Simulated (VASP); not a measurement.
# K in VASP: notebook

Runs on K. Level: PBE. Tasks: single point, relaxation of cell and atoms.

Program: VASP 6.6.1. These are calculated values, not measurements. Logs are shortened: lines on timing, memory, paths and dates and some standing lists are left out, and cuts for length are marked.

## (1) The cell of the first run

The typed cell holds 1 atom: a = 4.702 Å, b = 4.702 Å, c = 4.702 Å, α = 119.91°, β = 119.91°, γ = 90.16°.

This isn't the form of K at room conditions, which is bcc.

## (2) Single point, PBE

Contents of INCAR:

```
SYSTEM = K
PREC = Accurate
ENCUT = 520
EDIFF = 1E-7
ISMEAR = 0
SIGMA = 0.1
LREAL = .FALSE.
LASPH = .TRUE.
NELM = 80
ALGO = Fast
ISIF = 2
LWAVE = .FALSE.
LCHARG = .FALSE.
GGA = PE
NBANDS = 10
```

Contents of KPOINTS:

```
regular mesh
0
G
  12 12 12
  0 0 0
```

Contents of POSCAR:

```
K
1.0
   -2.3541966004      2.3541038857      3.3201326648
    2.3541966004     -2.3541038857      3.3201326648
    2.3541966004      2.3541038857     -3.3201326648
K
1
Direct
    0.5000000000      0.5000000000      0.0000000000
```

Potentials or basis: VASP PAW PBE potentials, release 64 (K_sv).

The run is started by

```sh
cat potpaw_PBE.64/K_sv/POTCAR > POTCAR
mpirun -np 1 vasp_std > vasp.out
```

OUTCAR:

```text
SYSTEM = K
   PREC = Accurate
   ENCUT = 520
   EDIFF = 1E-7
   ISMEAR = 0
   LREAL = .FALSE.
   LASPH = .TRUE.
   NELM = 80
   ISIF = 2
   GGA = PE

 ion  position               nearest neighbor table
   1  0.500  0.500  0.000-

  LATTYP: Found a body centered orthorhombic cell.
 ALAT       =     4.7082077714
 B/A-ratio  =     1.0000393843
 C/A-ratio  =     1.4103594514

  Lattice vectors:

 A1 = (   2.3541966004,  -2.3541038857,  -3.3201326648)
 A2 = (  -2.3541966004,   2.3541038857,  -3.3201326648)
 A3 = (   2.3541966004,   2.3541038857,   3.3201326648)

Analysis of symmetry for initial positions (statically):
=====================================================================
 Subroutine PRICEL returns:
 Original cell was already a primitive cell.

 Routine SETGRP: Setting up the symmetry group for a
 body centered orthorhombic supercell.

 Subroutine GETGRP returns: Found  8 space group operations
 (whereof  8 operations were pure point group operations)
 out of a pool of  8 trial point group operations.

The static configuration has the point symmetry D_2h.

Analysis of symmetry for dynamics (positions and initial velocities):
=====================================================================
 Subroutine PRICEL returns:
 Original cell was already a primitive cell.

 Routine SETGRP: Setting up the symmetry group for a
 body centered orthorhombic supercell.

 Subroutine GETGRP returns: Found  8 space group operations
 (whereof  8 operations were pure point group operations)
 out of a pool of  8 trial point group operations.

The dynamic configuration has the point symmetry D_2h.

 Subroutine INISYM returns: Found  8 space group operations
 (whereof  8 operations are pure point group operations),
 and found     1 'primitive' translations

----------------------------------------------------------------------------------------

                                     Primitive cell

  volume of cell :      73.6010

  direct lattice vectors                    reciprocal lattice vectors
    -2.354196600  2.354103886  3.320132665     0.000000000  0.212395045  0.150596392
     2.354196600 -2.354103886  3.320132665     0.212386680  0.000000000  0.150596392
     2.354196600  2.354103886 -3.320132665     0.212386680  0.212395045  0.000000000

  length of vectors
     4.701843006  4.701843006  4.701843006     0.260366911  0.260360087  0.300366038

  position of ions in fractional coordinates (direct lattice)
     0.500000000  0.500000000  0.000000000

  ion indices of the primitive-cell ions
   primitive index   ion index
                 1           1

----------------------------------------------------------------------------------------

 KPOINTS: regular mesh

Automatic generation of k-mesh.
 Grid dimensions read from file:
 generate k-points for:   12   12   12

 Generating k-lattice:

  Cartesian coordinates                     Fractional coordinates (reciprocal lattice)
     0.000000000  0.017699587  0.012549699     0.083333333  0.000000000 -0.000000000
     0.017698890  0.000000000  0.012549699     0.000000000  0.083333333 -0.000000000
     0.017698890  0.017699587  0.000000000     0.000000000  0.000000000  0.083333333

  Length of vectors
     0.021697243  0.021696674  0.025030503

  Shift w.r.t. Gamma in fractional coordinates (k-lattice)
     0.000000000  0.000000000  0.000000000

 Subroutine IBZKPT returns following result:
 ===========================================

 Found    280 irreducible k-points:

 Following reciprocal coordinates:
            Coordinates               Weight
  0.000000  0.000000  0.000000      1.000000
  0.083333 -0.000000  0.000000      4.000000
  0.166667  0.000000  0.000000      4.000000
  0.250000  0.000000  0.000000      4.000000
  0.333333 -0.000000  0.000000      4.000000
  0.416667 -0.000000  0.000000      4.000000
[... 16 lines left out ...]
  0.250000  0.166667  0.000000      8.000000
  0.333333  0.166667 -0.000000      8.000000
 [... further k-points ...]
   k-points           NKPTS =    280   k-points in BZ     NKDIM =    280   number of bands    NBANDS=     10
   number of dos      NEDOS =    301   number of ions     NIONS =      1
   total plane-waves  NPLWV =  46656
   dimension x,y,z NGX =    36 NGY =   36 NGZ =   36
   dimension x,y,z NGXF=    72 NGYF=   72 NGZF=   72
   ions per type =               1
   NGX,Y,Z   is equivalent  to a cutoff of  12.73, 12.73, 12.73 a.u.
   NGXF,Y,Z  is equivalent  to a cutoff of  25.46, 25.46, 25.46 a.u.
 SYSTEM =  K
   PREC   = accura    normal or accurate (medium, high low for compatibility)
   ISTART =      0    job   : 0-new  1-cont  2-samecut
   ICHARG =      2    charge: 1-file 2-atom 10-const
   ISPIN  =      1    spin polarized calculation?
   LNONCOLLINEAR =      F non collinear calculations
   LSORBIT =      F    spin-orbit coupling
   LASPH  =      T    aspherical Exc in radial PAW
   ENCUT  =  520.0 eV  38.22 Ry    6.18 a.u.   8.74  8.74  8.74*2*pi/ulx,y,z
   NELM   =     80;   NELMIN=  2; NELMDL= -5     # of ELM steps
   EDIFF  = 0.1E-06   stopping-criterion for ELM
   LREAL  =      F    real-space projection
   EDIFFG = 0.1E-05   stopping-criterion for IOM
   NSW    =      0    number of steps for IOM
   IBRION =     -1    ionic relax: 0-MD 1-quasi-New 2-CG
   NFREE  =      0    steps in history (QN), initial steepest desc. (CG)
   ISIF   =      2    stress and relaxation
   ISYM   =      2    0-nonsym 1-usesym 2-fastsym
   POTIM  = 0.5000    time-step for ionic-motion
   TEBEG  =    0.0;   TEEND  =   0.0 temperature during run
   PSTRESS=    0.0 pullay stress
   NELECT =       9.0000    total number of electrons
   NUPDOWN=      -1.0000    fix difference up-down
   EMIN   =  10.00;   EMAX   =-10.00  energy-range for DOS
   EFERMI =   0.00;   METHOD = LEGACY
   ISMEAR =     0;   SIGMA  =   0.10  broadening in eV -4-tet -1-fermi 0-gaus
   EFERMI_NEDOS =   21; number of points for ismear=-14 and -15
   IALGO  =     68    algorithm
   IMIX   =      4    mixing-type and parameters
     AMIX     =   0.40;   BMIX     =  1.00
     AMIX_MAG =   1.60;   BMIX_MAG =  1.00
  volume/ion in A,a.u.               =      73.60       496.68
  Fermi-wavevector in a.u.,A,eV,Ry     =   0.812571  1.535536  8.983531  0.660271
  Thomas-Fermi vector in A             =   1.922137
   LORBIT       =      0    0 simple, 1 ext, 2 COOP (PROOUT), +10 PAW based schemes
   GGA     = PE    functional components
   LHFCALC =     F    Hartree Fock is set to
   AEXX    =    0.0000 exact exchange contribution
   IVDW    =     0    specifies the selected vdW correction
   LEPSILON=     F    determine dielectric tensor
   LRPA    =     F    only Hartree local field effects (RPA)
 non-spin polarized calculation
 RMM-DIIS sequential band-by-band and
 Gauss-broadening in eV      SIGMA  =   0.10
  energy-cutoff  :      520.00
  volume of cell :       73.60
 maximum number of plane-waves:      1997
   NGX = 17   NGY = 17   NGZ = 17

 number of electron       8.9999998 magnetization

 Free energy of the ion-electron system (eV)
  ---------------------------------------------------
  ext. energy  EPLUGINS =         0.00000000
  ---------------------------------------------------
  free energy    TOTEN  =        -1.05018770 eV

  energy without entropy =       -1.04638891  energy(sigma->0) =       -1.04828830

 E-fermi :  -0.1375     XC(G=0):  -5.6490

 val. band max:       -0.1898359084   @ k =  -0.4167  -0.2500   0.1667
 cond. band min:      -0.1203804165   @ k =  -0.0833   0.4167   0.0833
 fundamental gap:      0.0694554919
 Fermi energy:        -0.1374717815

 k-point     1 :       0.0000    0.0000    0.0000
  band No.  band energies     occupation
      1     -32.2490      2.00000
      2     -15.6997      2.00000
      3     -15.6997      2.00000
      4     -15.6997      2.00000
      5      -2.2775      2.00000
      6       4.0851      0.00000
      7       4.0854      0.00000
      8       4.0946      0.00000
      9       5.3302      0.00000
     10       5.3480      0.00000

 k-point     2 :       0.0833   -0.0000    0.0000
  band No.  band energies     occupation
      1     -32.2487      2.00000
      2     -15.7042      2.00000
      3     -15.7003      2.00000
      4     -15.7003      2.00000
      5      -2.1959      2.00000
      6       3.8561      0.00000
      7       4.1170      0.00000
      8       4.1240      0.00000
      9       5.2546      0.00000
     10       5.2712      0.00000

 k-point     3 :       0.1667    0.0000    0.0000
  band No.  band energies     occupation
      1     -32.2481      2.00000
      2     -15.7164      2.00000
      3     -15.7020      2.00000
      4     -15.7019      2.00000
      5      -1.9545      2.00000
      6       3.3073      0.00000
      7       4.1710      0.00000
      8       4.1801      0.00000
      9       5.1402      0.00000
     10       5.1531      0.00000

 k-point     4 :       0.2500    0.0000    0.0000
  band No.  band energies     occupation
      1     -32.2471      2.00000
      2     -15.7330      2.00000
      3     -15.7044      2.00000
      4     -15.7042      2.00000
      5      -1.5637      2.00000
      6       2.6182      0.00000
      7       4.1382      0.00000
      8       4.1511      0.00000
      9       5.2057      0.00000
     10       5.2133      0.00000

 k-point     5 :       0.3333   -0.0000    0.0000
  band No.  band energies     occupation
      1     -32.2462      2.00000
      2     -15.7496      2.00000
      3     -15.7067      2.00000
      4     -15.7065      2.00000
      5      -1.0404      2.00000
      6       1.8650      0.00000
      7       4.0161      0.00000
      8       4.0311      0.00000
      9       5.5038      0.00000
     10       5.5076      0.00000

 k-point     6 :       0.4167   -0.0000    0.0000
  band No.  band energies     occupation
      1     -32.2455      2.00000
      2     -15.7615      2.00000
      3     -15.7084      2.00000
      4     -15.7082      2.00000
      5      -0.4095      1.99988
      6       1.0907      0.00000
      7       3.9067      0.00000
      8       3.9222      0.00000
      9       5.9016      0.00000
     10       5.9161      0.00000
[... 183 lines left out ...]
 k-point    21 :       0.0833    0.1667    0.0000
  band No.  band energies     occupation
      1     -32.2476      2.00000
      2     -15.7230      2.00000
      3     -15.7063      2.00000
      4     -15.7020      2.00000
      5      -1.7696      2.00000
      6       3.0658      0.00000
      7       3.9358      0.00000
      8       4.3241      0.00000
      9       4.8439      0.00000
     10       5.3504      0.00000

 k-point    22 :       0.1667    0.1667    0.0000
  band No.  band energies     occupation
      1     -32.2468      2.00000
      2     -15.7324      2.00000
      3     -15.7127      2.00000
      4     -15.7035      2.00000
      5      -1.4341      2.00000
      6       2.7471      0.00000
      7       3.4862      0.00000
      8       4.5358      0.00000
      9       4.5857      0.00000
     10       5.5901      0.00000

 k-point    23 :       0.2500    0.1667    0.0000
  band No.  band energies     occupation
      1     -32.2460      2.00000
      2     -15.7438      2.00000
      3     -15.7180      2.00000
      4     -15.7060      2.00000
      5      -0.9620      2.00000
      6       2.2247      0.00000
      7       3.1589      0.00000
      8       4.2931      0.00000
      9       4.9378      0.00000
     10       5.9107      0.00000

 k-point    24 :       0.3333    0.1667   -0.0000
  band No.  band energies     occupation
      1     -32.2453      2.00000
      2     -15.7540      2.00000
      3     -15.7207      2.00000
      4     -15.7088      2.00000
      5      -0.3748      1.99921
      6       1.5253      0.00000
      7       3.0472      0.00000
      8       4.1230      0.00000
      9       5.3770      0.00000
     10       5.7169      0.00000

 [... further k-points ...]

------------------------ aborting loop because EDIFF is reached ----------------------------------------

  FORCE on cell =-STRESS in cart. coord.  units (eV):
  Direction    XX          YY          ZZ          XY          YZ          ZX
  --------------------------------------------------------------------------------------
  -------------------------------------------------------------------------------------
  Total        0.0014737      0.0015613      0.0027316      0.0000000      0.0000000      0.0000000
  in kB        0.0320809      0.0339869      0.0594622      0.0000000      0.0000000      0.0000000
  external PRESSURE =       0.0418433 kB  Pullay stress =       0.0000000 kB

 VOLUME and BASIS-vectors are now :
 -----------------------------------------------------------------------------
  energy-cutoff  :      520.00
  volume of cell :       73.60
      direct lattice vectors                 reciprocal lattice vectors
    -2.354196600  2.354103886  3.320132665     0.000000000  0.212395045  0.150596392
     2.354196600 -2.354103886  3.320132665     0.212386680  0.000000000  0.150596392
     2.354196600  2.354103886 -3.320132665     0.212386680  0.212395045  0.000000000

 POSITION                                       TOTAL-FORCE (eV/Angst)
 -----------------------------------------------------------------------------------
      0.00000      0.00000      3.32013         0.000000      0.000000      0.000000
 -----------------------------------------------------------------------------------
    total drift:                                0.000000     -0.000000      0.000000

  FREE ENERGIE OF THE ION-ELECTRON SYSTEM (eV)
  ---------------------------------------------------
  free  energy   TOTEN  =        -1.0501876952 eV

  energy  without entropy=       -1.0463889124  energy(sigma->0) =       -1.04828830
```

Wall time 3.1 min (1 thread of Intel Xeon Platinum 8488C (Sapphire Rapids), shared host); peak memory 0.34 GiB.

What came out:

```yaml
Free_energy: -1.0502 eV
Pressure: 0.0 GPa
Band_gap_on_the_k_mesh: zero (an odd number of electrons rules out a gap without spin polarisation)
```

## (3) Relaxation of cell and atoms, PBE

Contents of INCAR:

```
PREC = Accurate
ENCUT = 600
EDIFF = 1E-7
ISMEAR = 0
SIGMA = 0.1
LREAL = False
LASPH = True
NELM = 100
ALGO = Fast
ISIF = 3
LWAVE = False
LCHARG = False
GGA = PE
IBRION = 2
NSW = 80
EDIFFG = -0.01
```

Contents of KPOINTS:

```
Automatic mesh
0
Gamma
  12 12 12
```

POSCAR is that of step 2.

Potentials or basis: VASP PAW PBE potentials, release 64 (K_sv).

The run is started by

```sh
cat potpaw_PBE.64/K_sv/POTCAR > POTCAR
mpirun -np 1 vasp_std > vasp.out
```

Wall time 2.7 min (1 thread of Intel Xeon Platinum 8488C (Sapphire Rapids), shared host); peak memory 0.39 GiB.

The run converged. Its results:

```
Free energy             : -1.0503 eV
Pressure after relaxing : 0.0 GPa
Band gap on the k mesh  : zero (an odd number of electrons rules out a gap without spin polarisation)
```

Final structure:
```xyz
1
Lattice="-2.3542 2.3541 3.3201 2.3542 -2.3541 3.3201 2.3542 2.3541 -3.3201" Properties=species:S:1:pos:R:3 pbc="T T T"
K     0.0000    0.0000    3.3201
```

Levels at points of the mesh, in eV from the Fermi level:
| k point | band 1 | band 2 | band 3 | band 4 | band 5 | band 6 | band 7 | band 8 |
| --- | --- | --- | --- | --- | --- | --- | --- | --- |
| (0.00, 0.00, 0.00) | -32.11 | -15.56 | -15.56 | -15.56 | -2.14 | 4.22 | 4.22 | 4.23 |
| (0.50, 0.00, 0.00) | -32.11 | -15.63 | -15.57 | -15.57 | 0.34 | 0.57 | 4.00 | 4.02 |
| (0.00, 0.50, 0.00) | -32.11 | -15.63 | -15.57 | -15.57 | 0.34 | 0.57 | 4.00 | 4.02 |
| (0.50, 0.50, 0.00) | -32.11 | -15.62 | -15.59 | -15.59 | 0.92 | 1.39 | 2.35 | 4.94 |
| (0.50, 0.50, 0.50) | -32.11 | -15.62 | -15.59 | -15.59 | 0.93 | 1.41 | 2.35 | 4.92 |

The gap in the log of VASP goes by the Fermi energy; the results here count the filled bands.